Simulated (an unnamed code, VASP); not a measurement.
# BeFe2N2 in VASP and in the unnamed code

Contents of INCAR:

```
SYSTEM = BeFe2N2
  ALGO = Fast
  EDIFF = 1E-7
  EDIFFG = -0.01
  ENCUT = 600
  GGA = PE
  IBRION = 2
  ISIF = 3
  ISMEAR = 0
  LASPH = .TRUE.
  LCHARG = .FALSE.
  LREAL = .FALSE.
  LWAVE = .FALSE.
  NELM = 100
  NSW = 100
  PREC = Accurate
  SIGMA = 0.1
```

Contents of KPOINTS:

```
k-points
0
G
  12 12 10
  0 0 0
```

POSCAR

```
BeFe2N2
1.0
    3.2427255556      0.0000000000      0.0000000000
    0.0000000000      3.2427255556      0.0000000000
    0.0000000000      0.0000000000      4.3192141577
Be Fe N
1 2 2
Direct
    0.0000000000      0.0000000000      0.0000000000
    0.5000000000      0.5000000000      0.5000000000
    0.0000000000      0.0000000000      0.5000000000
    0.5000000000      0.0000000000      0.7465752539
    0.0000000000      0.5000000000      0.2534247461
```

Input for the unnamed code:

```yaml
crystal:
  lattice:
    - [3.2427255556, 0.0, 0.0]
    - [0.0, 3.2427255556, 0.0]
    - [0.0, 0.0, 4.3192141577]
  atoms:
    - { symbol: Be, position: [0.0, 0.0, 0.0] }
    - { symbol: Fe, position: [0.5, 0.5, 0.5] }
    - { symbol: Fe, position: [0.0, 0.0, 0.5] }
    - { symbol: "N", position: [0.5, 0.0, 0.7465752539] }
    - { symbol: "N", position: [0.0, 0.5, 0.2534247461] }
basis:
  ecutwfc: 420
kpoints:
  mp_grid: { grid: [12, 12, 10] }
hamiltonian:
  xc: pbe
scf:
  occupations: { method: gaussian, width: 0.1 }
output:
  forces: true
  stress: true
  eigenvalues: true
relax:
  adjacent_minimum: "off"
  f_tol: 0.01
  max_steps: 80
  cell: { stress_tol: 0.05 }
```

Change from the starting cell: ordered mixture with vacancies on the cation sites of antifluorite (P-4m2, No. 115).

Alike in both runs: task relaxation of cell and atoms; functional PBE; k mesh 12 × 12 × 10; occupations gaussian, width 0.1 eV; no spin polarisation.

|  | VASP | unnamed code |
| --- | --- | --- |
| version | VASP 6.6.1 | unnamed code |
| potentials or method | VASP PAW PBE potentials, release 64 (Be, Fe, N) | scalar-relativistic, plane waves, PAW |
| plane-wave cutoff (eV) | 600 | 420 |
| valence electrons in the cell | 28 | 44 |

|  | VASP | unnamed code | unnamed code less VASP |
| --- | --- | --- | --- |
| gap on the k mesh at the Fermi level, each at its own relaxed structure (eV) | none | none | - |
| relaxed volume (Å³/atom) | 9.08 | 9.06 | -0.018 |
| relaxed length of the cell vector where the two differ most in proportion (Å) | 4.331 | 4.324 | -0.0066 |

A gap of «none» marks a metal or a gap that the smearing closes. VASP's potentials hold 28 valence electrons a cell and the unnamed code's 44, so a difference there can come from the potentials and not from the codes.

Cost of the runs:

|  | VASP | unnamed code |
| --- | --- | --- |
| wall time | not given | 5.4 min |
| run on | 1 core | 1 thread |
| processor | virtual AMD Turin | Intel Xeon at 2.5 GHz (Skylake/Cascade Lake) |
| launch command | `mpirun -np 1 vasp_std > vasp.out` | `dft run input.yaml --threads 1 --pin off --max-ram 2560MiB --backend cpu --events-out ev --progress --plain --runs-dir out` |

Each run was timed once on a shared host, so it is rough. The unnamed code's time covers its whole relaxation, of 6 steps. The unnamed code was a development build. These times show the scale of the cost.
